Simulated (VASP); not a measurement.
# NaCu (Fm-3m) in VASP: relaxation of cell and atoms with PBE

Aim: the relaxation of cell and atoms of NaCu with PBE.

Everything below comes from runs of VASP 6.6.1. Logs are shortened: lines on timing, memory, paths and dates and some standing lists are left out, and cuts for length are marked.

## (1) The cell of the first run

It takes space group Fm-3m (No. 225, cubic). Conventional cell: a = 5.143 Å, b = 5.143 Å, c = 5.143 Å, α = 90.00°, β = 90.00°, γ = 90.00°. Na (site symmetry m-3m) has 6 Cu at 2.57 Å within 3.4 Å. Within 3.4 Å of Cu (site symmetry m-3m) lie 6 Na at 2.57 Å.

## (2) Relaxation of cell and atoms, PBE

Contents of INCAR:

```
  PREC = Accurate
  ENCUT = 1130
  EDIFF = 1E-7
  ISMEAR = 0
  SIGMA = 0.1
  LREAL = F
  LASPH = T
  NELM = 120
  ALGO = Normal
  ISIF = 3
  LWAVE = F
  LCHARG = F
  GGA = PE
  IBRION = 2
  NSW = 90
  EDIFFG = -0.04
  GGA_COMPAT = F
  NELMIN = 4
```

Contents of KPOINTS:

```
Automatic mesh
0
Gamma
  6 6 6
```

Contents of POSCAR:

```
NaCu
1.0
    0.0000000000      2.5716129286      2.5716129286
    2.5716129286      0.0000000000      2.5716129286
    2.5716129286      2.5716129286      0.0000000000
Na Cu
1 1
Direct
    0.0000000000      0.0000000000      0.0000000000
    0.5000000000      0.5000000000      0.5000000000
```

Potentials or basis: VASP PAW PBE potentials, release 64 (Na_sv, Cu_sv_GW).

Started as:

```bash
$ cat potpaw_PBE.64/Na_sv/POTCAR potpaw_PBE.64/Cu_sv_GW/POTCAR > POTCAR
$ mpirun -np 1 vasp_std > vasp.out
```

OUTCAR:

```text
PREC = Accurate
   ENCUT = 1130
   EDIFF = 1E-7
   ISMEAR = 0
   LREAL = F
   LASPH = T
   NELM = 120
   ISIF = 3
   GGA = PE
   IBRION = 2
   NSW = 90
   EDIFFG = -0.04
   NELMIN = 4

 ion  position               nearest neighbor table
   1  0.000  0.000  0.000-
   2  0.500  0.500  0.500-

  LATTYP: Found a face centered cubic cell.
 ALAT       =     5.1432258572

  Lattice vectors:

 A1 = (   0.0000000000,   2.5716129286,   2.5716129286)
 A2 = (   2.5716129286,   0.0000000000,   2.5716129286)
 A3 = (   2.5716129286,   2.5716129286,   0.0000000000)

Analysis of symmetry for initial positions (statically):
=====================================================================
 Subroutine PRICEL returns:
 Original cell was already a primitive cell.

 Routine SETGRP: Setting up the symmetry group for a
 face centered cubic supercell.

 Subroutine GETGRP returns: Found 48 space group operations
 (whereof 48 operations were pure point group operations)
 out of a pool of 48 trial point group operations.

The static configuration has the point symmetry O_h .

Analysis of symmetry for dynamics (positions and initial velocities):
=====================================================================
 Subroutine PRICEL returns:
 Original cell was already a primitive cell.

 Routine SETGRP: Setting up the symmetry group for a
 face centered cubic supercell.

 Subroutine GETGRP returns: Found 48 space group operations
 (whereof 48 operations were pure point group operations)
 out of a pool of 48 trial point group operations.

The dynamic configuration has the point symmetry O_h .

 Subroutine INISYM returns: Found 48 space group operations
 (whereof 48 operations are pure point group operations),
 and found     1 'primitive' translations

----------------------------------------------------------------------------------------

                                     Primitive cell

  volume of cell :      34.0131

  direct lattice vectors                    reciprocal lattice vectors
     0.000000000  2.571612929  2.571612929    -0.194430505  0.194430505  0.194430505
     2.571612929  0.000000000  2.571612929     0.194430505 -0.194430505  0.194430505
     2.571612929  2.571612929  0.000000000     0.194430505  0.194430505 -0.194430505

  length of vectors
     3.636809881  3.636809881  3.636809881     0.336763513  0.336763513  0.336763513

  position of ions in fractional coordinates (direct lattice)
     0.000000000  0.000000000  0.000000000
     0.500000000  0.500000000  0.500000000

  ion indices of the primitive-cell ions
   primitive index   ion index
                 1           1
                 2           2

----------------------------------------------------------------------------------------

 KPOINTS: Automatic mesh

Automatic generation of k-mesh.
 Grid dimensions read from file:
 generate k-points for:    6    6    6

 Generating k-lattice:

  Cartesian coordinates                     Fractional coordinates (reciprocal lattice)
    -0.032405084  0.032405084  0.032405084     0.166666667  0.000000000  0.000000000
     0.032405084 -0.032405084  0.032405084     0.000000000  0.166666667  0.000000000
     0.032405084  0.032405084 -0.032405084     0.000000000  0.000000000  0.166666667

  Length of vectors
     0.056127252  0.056127252  0.056127252

  Shift w.r.t. Gamma in fractional coordinates (k-lattice)
     0.000000000  0.000000000  0.000000000

 Subroutine IBZKPT returns following result:
 ===========================================

 Found     16 irreducible k-points:

 Following reciprocal coordinates:
            Coordinates               Weight
  0.000000  0.000000  0.000000      1.000000
  0.166667  0.000000  0.000000      8.000000
  0.333333  0.000000  0.000000      8.000000
  0.500000  0.000000  0.000000      4.000000
  0.166667  0.166667  0.000000      6.000000
  0.333333  0.166667  0.000000     24.000000
[... 8 lines left out ...]
 -0.333333  0.333333  0.166667     24.000000
 -0.333333  0.500000  0.166667     12.000000
   k-points           NKPTS =     16   k-points in BZ     NKDIM =     16   number of bands    NBANDS=     18
   number of dos      NEDOS =    301   number of ions     NIONS =      2
   total plane-waves  NPLWV =  64000
   dimension x,y,z NGX =    40 NGY =   40 NGZ =   40
   dimension x,y,z NGXF=    80 NGYF=   80 NGZF=   80
   ions per type =               1   1
   NGX,Y,Z   is equivalent  to a cutoff of  18.28, 18.28, 18.28 a.u.
   NGXF,Y,Z  is equivalent  to a cutoff of  36.57, 36.57, 36.57 a.u.
 SYSTEM =  unknown system
   PREC   = accura    normal or accurate (medium, high low for compatibility)
   ISTART =      0    job   : 0-new  1-cont  2-samecut
   ICHARG =      2    charge: 1-file 2-atom 10-const
   ISPIN  =      1    spin polarized calculation?
   LNONCOLLINEAR =      F non collinear calculations
   LSORBIT =      F    spin-orbit coupling
   LASPH  =      T    aspherical Exc in radial PAW
   ENCUT  = 1130.0 eV  83.05 Ry    9.11 a.u.   9.97  9.97  9.97*2*pi/ulx,y,z
   NELM   =    120;   NELMIN=  4; NELMDL= -5     # of ELM steps
   EDIFF  = 0.1E-06   stopping-criterion for ELM
   LREAL  =      F    real-space projection
   EDIFFG = -.4E-01   stopping-criterion for IOM
   NSW    =     90    number of steps for IOM
   IBRION =      2    ionic relax: 0-MD 1-quasi-New 2-CG
   NFREE  =      1    steps in history (QN), initial steepest desc. (CG)
   ISIF   =      3    stress and relaxation
   ISYM   =      2    0-nonsym 1-usesym 2-fastsym
   POTIM  = 0.5000    time-step for ionic-motion
   TEBEG  =    0.0;   TEEND  =   0.0 temperature during run
   PSTRESS=    0.0 pullay stress
   NELECT =      28.0000    total number of electrons
   NUPDOWN=      -1.0000    fix difference up-down
   EMIN   =  10.00;   EMAX   =-10.00  energy-range for DOS
   EFERMI =   0.00;   METHOD = LEGACY
   ISMEAR =     0;   SIGMA  =   0.10  broadening in eV -4-tet -1-fermi 0-gaus
   EFERMI_NEDOS =   21; number of points for ismear=-14 and -15
   IALGO  =     38    algorithm
   IMIX   =      4    mixing-type and parameters
     AMIX     =   0.40;   BMIX     =  1.00
     AMIX_MAG =   1.60;   BMIX_MAG =  1.00
  volume/ion in A,a.u.               =      17.01       114.77
  Fermi-wavevector in a.u.,A,eV,Ry     =   1.534306  2.899417 32.029395  2.354094
  Thomas-Fermi vector in A             =   2.641252
   LORBIT       =      0    0 simple, 1 ext, 2 COOP (PROOUT), +10 PAW based schemes
   GGA     = PE    functional components
   LHFCALC =     F    Hartree Fock is set to
   AEXX    =    0.0000 exact exchange contribution
   IVDW    =     0    specifies the selected vdW correction
   LEPSILON=     F    determine dielectric tensor
   LRPA    =     F    only Hartree local field effects (RPA)
 conjugate gradient relaxation of ions
 non-spin polarized calculation
 Gauss-broadening in eV      SIGMA  =   0.10
  energy-cutoff  :     1130.00
  volume of cell :       34.01
 maximum number of plane-waves:      2954
   NGX = 19   NGY = 19   NGZ = 19

--------------------------------------- Ionic step        1  -------------------------------------------

 number of electron      27.9999997 magnetization

 Free energy of the ion-electron system (eV)
  ---------------------------------------------------
  ext. energy  EPLUGINS =         0.00000000
  ---------------------------------------------------
  free energy    TOTEN  =        -3.42533523 eV

  energy without entropy =       -3.42185173  energy(sigma->0) =       -3.42359348

------------------------ aborting loop because EDIFF is reached ----------------------------------------

  FORCE on cell =-STRESS in cart. coord.  units (eV):
  Direction    XX          YY          ZZ          XY          YZ          ZX
  --------------------------------------------------------------------------------------
  -------------------------------------------------------------------------------------
  Total        2.8025712      2.8025712      2.8025712      0.0000000      0.0000000     -0.0000000
  in kB      132.0141356    132.0141356    132.0141356      0.0000000      0.0000000     -0.0000000
  external PRESSURE =     132.0141356 kB  Pullay stress =       0.0000000 kB

 VOLUME and BASIS-vectors are now :
 -----------------------------------------------------------------------------
  energy-cutoff  :     1130.00
  volume of cell :       34.01
      direct lattice vectors                 reciprocal lattice vectors
     0.000000000  2.571612929  2.571612929    -0.194430505  0.194430505  0.194430505
     2.571612929  0.000000000  2.571612929     0.194430505 -0.194430505  0.194430505
     2.571612929  2.571612929  0.000000000     0.194430505  0.194430505 -0.194430505

 POSITION                                       TOTAL-FORCE (eV/Angst)
 -----------------------------------------------------------------------------------
      0.00000      0.00000      0.00000         0.000000      0.000000     -0.000000
      2.57161      2.57161      2.57161        -0.000000     -0.000000      0.000000
 -----------------------------------------------------------------------------------
    total drift:                                0.000000     -0.000000      0.000000

  FREE ENERGIE OF THE ION-ELECTRON SYSTEM (eV)
  ---------------------------------------------------
  free  energy   TOTEN  =        -3.4253352256 eV
[... 125 lines left out ...]
 VOLUME and BASIS-vectors are now :
 -----------------------------------------------------------------------------
  energy-cutoff  :     1130.00
  volume of cell :       50.05
      direct lattice vectors                 reciprocal lattice vectors
     0.000000000  2.925039907  2.925039907    -0.170937839  0.170937839  0.170937839
     2.925039907  0.000000000  2.925039907     0.170937839 -0.170937839  0.170937839
     2.925039907  2.925039907  0.000000000     0.170937839  0.170937839 -0.170937839

 POSITION                                       TOTAL-FORCE (eV/Angst)
 -----------------------------------------------------------------------------------
      0.00000      0.00000      0.00000         0.000000      0.000000     -0.000000
      2.92504      2.92504      2.92504        -0.000000     -0.000000      0.000000
 -----------------------------------------------------------------------------------
    total drift:                                0.000000     -0.000000      0.000000

  FREE ENERGIE OF THE ION-ELECTRON SYSTEM (eV)
  ---------------------------------------------------
  free  energy   TOTEN  =        -3.8822193417 eV

  energy  without entropy=       -3.8787362892  energy(sigma->0) =       -3.88047782

--------------------------------------- Ionic step        6  -------------------------------------------

 number of electron      28.0000008 magnetization

 Free energy of the ion-electron system (eV)
  ---------------------------------------------------
  ext. energy  EPLUGINS =         0.00000000
  ---------------------------------------------------
  free energy    TOTEN  =        -3.88236053 eV

  energy without entropy =       -3.87896315  energy(sigma->0) =       -3.88066184

 E-fermi :   1.2097     XC(G=0):  -8.2879

 val. band max:        1.1684759433   @ k =  -0.3333   0.5000   0.1667
 cond. band min:       1.7949373559   @ k =   0.5000   0.5000   0.0000
 fundamental gap:      0.6264614126
 Fermi energy:         1.2097165042

 k-point     1 :       0.0000    0.0000    0.0000
  band No.  band energies     occupation
      1    -109.9261      2.00000
      2     -67.3297      2.00000
      3     -67.3297      2.00000
      4     -67.3297      2.00000
      5     -50.5106      2.00000
      6     -22.4295      2.00000
[... 10 lines left out ...]
     17       9.0191      0.00000
     18      11.1790      0.00000

 k-point     2 :       0.1667    0.0000    0.0000
  band No.  band energies     occupation
      1    -109.9262      2.00000
      2     -67.3298      2.00000
      3     -67.3297      2.00000
      4     -67.3297      2.00000
      5     -50.5106      2.00000
      6     -22.4335      2.00000
[... 10 lines left out ...]
     17       8.4744      0.00000
     18      10.5351      0.00000
[... 305 lines left out ...]
 VOLUME and BASIS-vectors are now :
 -----------------------------------------------------------------------------
  energy-cutoff  :     1130.00
  volume of cell :       49.22
      direct lattice vectors                 reciprocal lattice vectors
     0.000000000  2.908795876  2.908795876    -0.171892433  0.171892433  0.171892433
     2.908795876  0.000000000  2.908795876     0.171892433 -0.171892433  0.171892433
     2.908795876  2.908795876  0.000000000     0.171892433  0.171892433 -0.171892433

 POSITION                                       TOTAL-FORCE (eV/Angst)
 -----------------------------------------------------------------------------------
      0.00000      0.00000      0.00000        -0.000000     -0.000000      0.000000
      2.90880      2.90880      2.90880         0.000000      0.000000     -0.000000
 -----------------------------------------------------------------------------------
    total drift:                                0.000000     -0.000000      0.000000

  FREE ENERGIE OF THE ION-ELECTRON SYSTEM (eV)
  ---------------------------------------------------
  free  energy   TOTEN  =        -3.8823605295 eV

  energy  without entropy=       -3.8789631543  energy(sigma->0) =       -3.88066184

 reached required accuracy - stopping structural energy minimisation
```

Wall time 3 min (1 thread of AMD EPYC 7R13 (Zen 3), shared host); peak memory 0.24 GiB.

What came out:

```
Free energy                           : -3.8824 eV
Relaxed volume                        : 24.61 Å³/atom
Relaxed cell                          : a = 4.114 Å, b = 4.114 Å, c = 4.114 Å, α = 60.00°, β = 60.00°, γ = 60.00°
Space group after relaxing (to 0.1 Å) : Fm-3m (No. 225)
Energy gained by relaxing             : 228.5 meV/atom
Ionic steps                           : 6
Pressure after relaxing               : 0.1 GPa
Band gap on the k mesh                : zero (bands 14 and 15 overlap by 0.05 eV)
```

Step by step:
```csv
step,energy change (eV),largest force (eV/Å),pressure (GPa),volume (Å³)
1,0.0000,0.0000,13.20,34.01
2,-0.3677,0.0000,3.80,41.39
3,-0.4412,0.0000,1.42,45.77
4,-0.4296,0.0000,-1.38,55.44
5,-0.4569,0.0000,-0.30,50.05
6,-0.4570,0.0000,0.12,49.22
```

Final structure:
```
Na Cu
1.0
     0.00000    2.90880    2.90880
     2.90880    0.00000    2.90880
     2.90880    2.90880    0.00000
Na Cu
1 1
Direct
  0.00000 0.00000 0.00000
  0.50000 0.50000 0.50000
```

Caveat: the volume moved by over 15 % at a fixed basis, so the end points are rough.

The gap in the log of VASP goes by the Fermi energy; the results here count the filled bands.